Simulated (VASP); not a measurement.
# HC12 in VASP: notebook

HC12 is run at these levels: LDA; tasks: single point.

All numbers are computed with VASP 6.6.1; they aren't measurements. Logs are shortened: lines on timing, memory, paths and dates and some standing lists are left out, and cuts for length are marked.

### 1 The cell of the first run

The cell holds a slab with vacuum, 26 atoms: a = 4.889 Å, b = 7.202 Å, c = 22.768 Å, α = 90.00°, β = 90.00°, γ = 109.84°.

### 2 Single point, LDA

INCAR reads:

```
SYSTEM = HC12
PREC = Accurate
ENCUT = 520
EDIFF = 1E-7
ISMEAR = 0
SIGMA = 0.05
LREAL = Auto
LASPH = .True.
NELM = 60
ALGO = Normal
ISIF = 2
LWAVE = .False.
LCHARG = .False.
LDIPOL = .True.
IDIPOL = 3
DIPOL = 0.5 0.5 0.295
NBANDS = 68
```

KPOINTS reads:

```
regular mesh
0
Gamma
  6 4 1
  0 0 0
```

POSCAR reads:

```
HC12
1.0
    4.8892663280      0.0000000000      0.0000000000
   -2.4446331640      6.7739291692      0.0000000000
    0.0000000000      0.0000000000     22.7684096771
C H
24 2
Direct
    0.4020794403      0.3041588806      0.1756820110
    0.4020794403      0.8041588805      0.1756820110
    0.9020794403      0.3041588806      0.1756820110
    0.9020794403      0.8041588805      0.1756820110
    0.1630408159      0.3260816317      0.2059829668
    0.1630408159      0.8260816317      0.2059829668
    0.6630408159      0.3260816317      0.2059829668
    0.6630408159      0.8260816317      0.2059829668
    0.1846395683      0.3692791367      0.2666259491
    0.1846395683      0.8692791367      0.2666259491
    0.6846395683      0.3692791367      0.2666259491
    0.6846395683      0.8692791367      0.2666259491
    0.4461625696      0.3923265051      0.2960492075
    0.4461625696      0.8923265051      0.2960492075
    0.9461625696      0.3923265051      0.2960492075
    0.9461625696      0.8923265051      0.2960492075
    0.4715644646      0.4431294558      0.3591099590
    0.4715644646      0.9431294558      0.3591099590
    0.9715644646      0.4431294558      0.3591099590
    0.9715644646      0.9431294558      0.3591099590
    0.2327030006      0.4654044969      0.3851129614
    0.2327030006      0.9654044969      0.3851129614
    0.7327030006      0.4654044969      0.3851129614
    0.7327030006      0.9654044969      0.3851129614
    0.2327030006      0.8616074230      0.4610954312
    0.2327030006      1.0692015708      0.4610954312
```

Potentials or basis: VASP PAW LDA potentials, release 64 (C, H).

On the command line:

```sh
$ cat potpaw_LDA.64/C/POTCAR potpaw_LDA.64/H/POTCAR > POTCAR
$ mpirun -np 1 vasp_std > vasp.out
```

OUTCAR:

```text
SYSTEM = HC12
   PREC = Accurate
   ENCUT = 520
   EDIFF = 1E-7
   ISMEAR = 0
   LREAL = Auto
   LASPH = .True.
   NELM = 60
   ISIF = 2

 ion  position               nearest neighbor table
   1  0.402  0.304  0.176-   5 1.41   7 1.41
   2  0.402  0.804  0.176-   8 1.41   6 1.41
   3  0.902  0.304  0.176-   7 1.41   5 1.41
   4  0.902  0.804  0.176-   6 1.41   8 1.41
   5  0.163  0.326  0.206-   1 1.41   3 1.41   9 1.41
   6  0.163  0.826  0.206-   4 1.41   2 1.41  10 1.41
   7  0.663  0.326  0.206-   3 1.41   1 1.41  11 1.41
   8  0.663  0.826  0.206-   2 1.41   4 1.41  12 1.41
   9  0.185  0.369  0.267-  13 1.40  15 1.40   5 1.41
  10  0.185  0.869  0.267-  14 1.40  16 1.40   6 1.41
[... 8 lines left out ...]
  19  0.972  0.443  0.359-  23 1.37  21 1.37  15 1.48
  20  0.972  0.943  0.359-  24 1.37  22 1.37  16 1.48
  21  0.233  0.465  0.385-  17 1.37  19 1.37
  22  0.233  0.965  0.385-  18 1.37  20 1.37
  23  0.733  0.465  0.385-  19 1.37  17 1.37
  24  0.733  0.965  0.385-  20 1.37  18 1.37
  25  0.233  0.862  0.461-
  26  0.233  0.069  0.461-

  LATTYP: Found a base centered orthorhombic cell.
 ALAT       =     4.8892663280
 B/A-ratio  =     2.7709389159
 C/A-ratio  =     4.6568151845

  Lattice vectors:

 A1 = (   2.4446331640,  -6.7739291692,   0.0000000000)
 A2 = (   2.4446331640,   6.7739291692,   0.0000000000)
 A3 = (   0.0000000000,   0.0000000000,  22.7684096771)

Analysis of symmetry for initial positions (statically):
=====================================================================
 Subroutine PRICEL returns:
 Original cell was already a primitive cell.

 Routine SETGRP: Setting up the symmetry group for a
 base centered orthorhombic supercell.

 Subroutine GETGRP returns: Found  1 space group operations
 (whereof  1 operations were pure point group operations)
 out of a pool of  8 trial point group operations.

The static configuration has the point symmetry C_1 .

Analysis of symmetry for dynamics (positions and initial velocities):
=====================================================================
 Subroutine PRICEL returns:
 Original cell was already a primitive cell.

 Routine SETGRP: Setting up the symmetry group for a
 base centered orthorhombic supercell.

 Subroutine GETGRP returns: Found  1 space group operations
 (whereof  1 operations were pure point group operations)
 out of a pool of  8 trial point group operations.

The dynamic configuration has the point symmetry C_1 .

[... 168 lines left out ...]
   NELECT =      98.0000    total number of electrons
   NUPDOWN=      -1.0000    fix difference up-down
   EMIN   =  10.00;   EMAX   =-10.00  energy-range for DOS
   EFERMI =   0.00;   METHOD = LEGACY
   ISMEAR =     0;   SIGMA  =   0.05  broadening in eV -4-tet -1-fermi 0-gaus
   EFERMI_NEDOS =   21; number of points for ismear=-14 and -15
   IALGO  =     38    algorithm
   IMIX   =      4    mixing-type and parameters
     AMIX     =   0.40;   BMIX     =  1.00
     AMIX_MAG =   1.60;   BMIX_MAG =  1.00
  volume/ion in A,a.u.               =      29.00       195.72
  Fermi-wavevector in a.u.,A,eV,Ry     =   0.829235  1.567028  9.355793  0.687631
  Thomas-Fermi vector in A             =   1.941748
   LORBIT       =      0    0 simple, 1 ext, 2 COOP (PROOUT), +10 PAW based schemes
   GGA     = CA    functional components
   LHFCALC =     F    Hartree Fock is set to
   AEXX    =    0.0000 exact exchange contribution
   IVDW    =     0    specifies the selected vdW correction
   LEPSILON=     F    determine dielectric tensor
   LRPA    =     F    only Hartree local field effects (RPA)
 non-spin polarized calculation
 Gauss-broadening in eV      SIGMA  =   0.05
  energy-cutoff  :      520.00
  volume of cell :      754.08
 maximum number of plane-waves:     20327
   NGX = 19   NGY = 27   NGZ = 85

 dipolmoment           0.000000      0.000000      0.483931 electrons x Angstroem

 number of electron      98.0000001 magnetization

 dipolmoment           0.000000      0.000000     -0.335104 electrons x Angstroem

 Free energy of the ion-electron system (eV)
  ---------------------------------------------------
  ext. energy  EPLUGINS =         0.00000000
  ---------------------------------------------------
  free energy    TOTEN  =      -220.13267959 eV

  energy without entropy =     -220.10231735  energy(sigma->0) =     -220.11749847

 E-fermi :  -3.2018     XC(G=0):  -3.9471

 val. band max:       -3.2153016711   @ k =   0.5000   0.5000   0.0000
 cond. band min:      -3.2016037775   @ k =  -0.3333   0.2500   0.0000
 fundamental gap:      0.0136978936
 Fermi energy:        -3.2018207888

 k-point     1 :       0.0000    0.0000    0.0000
  band No.  band energies     occupation
      1     -22.0857      2.00000
      2     -21.7536      2.00000
      3     -20.3932      2.00000
      4     -20.1026      2.00000
      5     -17.9248      2.00000
      6     -17.7241      2.00000
[... 885 lines left out ...]
     60       2.2495      0.00000
     61       2.4466      0.00000
 [bands above 61 left out]

------------------------ aborting loop because EDIFF is reached ----------------------------------------

 vacuum level on the upper side and lower side of the slab       (xc-potential included)        -0.919         0.858

  FORCE on cell =-STRESS in cart. coord.  units (eV):
  Direction    XX          YY          ZZ          XY          YZ          ZX
  --------------------------------------------------------------------------------------
  -------------------------------------------------------------------------------------
  Total        3.9529109     -4.9384023     -4.0763767      1.1294654      0.1830541      0.1077157
  in kB        8.3986708    -10.4925248     -8.6609963      2.3997527      0.3889313      0.2288613
  external PRESSURE =      -3.5849501 kB  Pullay stress =       0.0000000 kB

 VOLUME and BASIS-vectors are now :
 -----------------------------------------------------------------------------
  energy-cutoff  :      520.00
  volume of cell :      754.08
      direct lattice vectors                 reciprocal lattice vectors
     4.889266328  0.000000000  0.000000000     0.204529664  0.073812405  0.000000000
    -2.444633164  6.773929169  0.000000000     0.000000000  0.147624809  0.000000000
     0.000000000  0.000000000 22.768409677     0.000000000  0.000000000  0.043920503

 POSITION                                       TOTAL-FORCE (eV/Angst)
 -----------------------------------------------------------------------------------
      1.22232      2.06035      4.00000         0.013658      0.326000      1.910753
      0.00000      5.44732      4.00000         0.305256      0.330356      1.939022
      3.66695      2.06035      4.00000        -0.013812      0.379405      1.884599
      2.44463      5.44732      4.00000        -0.305750      0.396908      1.937217
      0.00000      2.20885      4.68990         0.007946     -0.748747     -3.548207
     -1.22232      5.59582      4.68990        -0.001483     -0.787706     -3.594118
[... 18 lines left out ...]
     -0.96857      5.83647     10.49841        -0.665246      1.727933     -1.513007
      0.96857      0.46877     10.49841         0.738561     -2.031469     -2.090530
 -----------------------------------------------------------------------------------
    total drift:                               -0.009924      0.010878      0.023054

  FREE ENERGIE OF THE ION-ELECTRON SYSTEM (eV)
  ---------------------------------------------------
  free  energy   TOTEN  =      -220.1326795855 eV

  energy  without entropy=     -220.1023173526  energy(sigma->0) =     -220.11749847

 vacuum level on the upper side and lower side of the slab         2.013         3.839
```

OSZICAR:

```text
N       E                     dE             d eps       ncg     rms          rms(c)
DAV:   1     0.772225000114E+03    0.77223E+03   -0.39205E+04  1952   0.114E+03
DAV:   2    -0.106232904591E+03   -0.87846E+03   -0.84093E+03  2772   0.276E+02
DAV:   3    -0.232953514138E+03   -0.12672E+03   -0.12459E+03  2208   0.107E+02
[... 28 lines left out ...]
DAV:  32    -0.220132675893E+03   -0.33000E-05   -0.10736E-07  1540   0.638E-04    0.192E-04
DAV:  33    -0.220132677873E+03   -0.19805E-05   -0.41843E-08  1496   0.352E-04    0.159E-04
DAV:  34    -0.220132678910E+03   -0.10366E-05   -0.25128E-08  1456   0.219E-04    0.967E-05
DAV:  35    -0.220132679311E+03   -0.40140E-06   -0.51391E-09  1360   0.132E-04    0.789E-05
DAV:  36    -0.220132679522E+03   -0.21095E-06   -0.24859E-09  1272   0.106E-04    0.280E-05
DAV:  37    -0.220132679585E+03   -0.63052E-07    0.39736E-11  1296   0.685E-05
   1 F= -.22013268E+03 E0= -.22011750E+03  d E =-.303622E-01
```

Run time: 41 min. Hardware: 1 thread of Intel Xeon Platinum 8259CL at 2.50GHz (Skylake/Cascade Lake), shared host; peak memory 0.8 GiB.

Results:

* Free energy: -220.1327 eV
* Largest force: 3.679 eV/Å
* Band gap on the k mesh: zero (bands 49 and 50 overlap by 0.04 eV)

Forces on the atoms (eV/Å):
```
C    0.014  0.326  1.911
C    0.305  0.330  1.939
C   -0.014  0.379  1.885
C   -0.306  0.397  1.937
C    0.008 -0.749 -3.548
C   -0.001 -0.788 -3.594
C   -0.003 -0.740 -3.498
C    0.008 -0.664 -3.003
C   -0.020  0.367  1.529
C   -0.039  0.250  1.112
C    0.017  0.371  1.511
C    0.024  0.369  1.277
C    0.017  0.025  0.097
C   -0.084  0.316  0.690
C   -0.013  0.059  0.060
C    0.095  0.148  0.676
C    0.014 -0.040 -0.321
C    1.317 -0.016 -0.466
C    0.007 -0.102 -0.397
C   -1.333 -0.382 -0.462
C   -0.071  0.155  0.523
C   -0.166  0.075  2.749
C    0.043  0.110  0.372
C    0.108  0.105  0.626
H   -0.665  1.728 -1.513
H    0.739 -2.031 -2.091
```

### 3 Single point, LDA

INCAR reads:

```
ALGO     = Normal         # electronic algorithm
DIPOL    = 0.5 0.5 0.291
EDIFF    = 1E-7           # SCF threshold, eV
ENCUT    = 520            # plane-wave cutoff, eV
GGA      = CA             # functional
IDIPOL   = 3            
ISIF     = 2              # what is computed and relaxed
ISMEAR   = 0              # smearing method
LASPH    = T              # aspherical terms in the spheres
LCHARG   = T              # write CHGCAR
LDIPOL   = T            
LELF     = T              # ELF
LREAL    = Auto         
LVACPOTAV= T            
LVHAR    = T            
LWAVE    = F              # write WAVECAR
NBANDS   = 68             # bands
NELM     = 100            # most SCF steps
PREC     = Accurate       # precision mode
SIGMA    = 0.05           # smearing width, eV
```

KPOINTS reads:

```
k-points
0
Gamma
  6 4 1
```

POSCAR: that of step 2 with these lines changed.

```diff
@@ -32,3 +32,3 @@
     0.7327030006      0.9654044969      0.3851129614
-    0.2327030006      0.8616074230      0.4610954312
-    0.2327030006      1.0692015708      0.4610954312
+    0.2327030006      0.8102296071      0.4048771876
+    0.2327030006      1.1205793867      0.4048771876
```

Potentials or basis: VASP PAW LDA potentials, release 64 (C, H).

On the command line:

```sh
$ cat potpaw_LDA.64/C/POTCAR potpaw_LDA.64/H/POTCAR > POTCAR
$ mpirun -np 1 vasp_std > vasp.out
```

Run time: 49 min. Hardware: 1 thread of Intel Xeon Platinum 8259CL at 2.50GHz (Skylake/Cascade Lake), shared host; peak memory 0.8 GiB.

Results (log left out):

```
Free energy            : -223.2383 eV
Largest force          : 5.229 eV/Å
Band gap on the k mesh : zero (bands 49 and 50 overlap by 0.02 eV)
```

Forces in eV/Å, atoms in the order of the input:
```
C    0.002  0.318  1.775
C    0.266  0.338  1.904
C   -0.003  0.274  1.774
C   -0.272  0.355  1.908
C    0.002 -0.708 -3.434
C    0.004 -0.767 -3.577
C    0.005 -0.698 -3.405
C   -0.001 -0.655 -3.208
C   -0.034  0.405  1.535
C   -0.038  0.400  1.370
C    0.026  0.396  1.495
C    0.028  0.238  1.184
C    0.053 -0.012  0.045
C    0.654  0.011  0.782
C   -0.046  0.045  0.005
C   -0.741  0.038  0.776
C    0.035 -0.098 -0.321
C    3.459  0.646 -3.794
C   -0.012 -0.177 -0.442
C   -3.313 -1.651 -3.694
C   -0.114  0.397  0.579
C   -0.893  1.482  4.131
C    0.053  0.195  0.250
C    0.250  0.102 -0.128
H   -1.446  0.897  1.412
H    2.075 -1.773  1.077
```

Levels at points of the mesh, in eV from the Fermi level:
| k point | band 47 | band 48 | band 49 | band 50 | band 51 | band 52 |
| --- | --- | --- | --- | --- | --- | --- |
| (0.00, 0.00, 0.00) | -0.29 | -0.27 | -0.24 | 0.18 | 0.26 | 0.66 |
| (0.50, 0.00, 0.00) | -0.14 | -0.08 | -0.05 | 0.00 | 0.08 | 0.11 |
| (0.00, 0.50, 0.00) | -0.40 | -0.29 | -0.27 | 0.29 | 0.36 | 0.54 |
| (0.50, 0.50, 0.00) | -0.14 | -0.10 | -0.03 | 0.01 | 0.08 | 0.11 |

The gap in the log of VASP goes by the Fermi energy; the results here count the filled bands.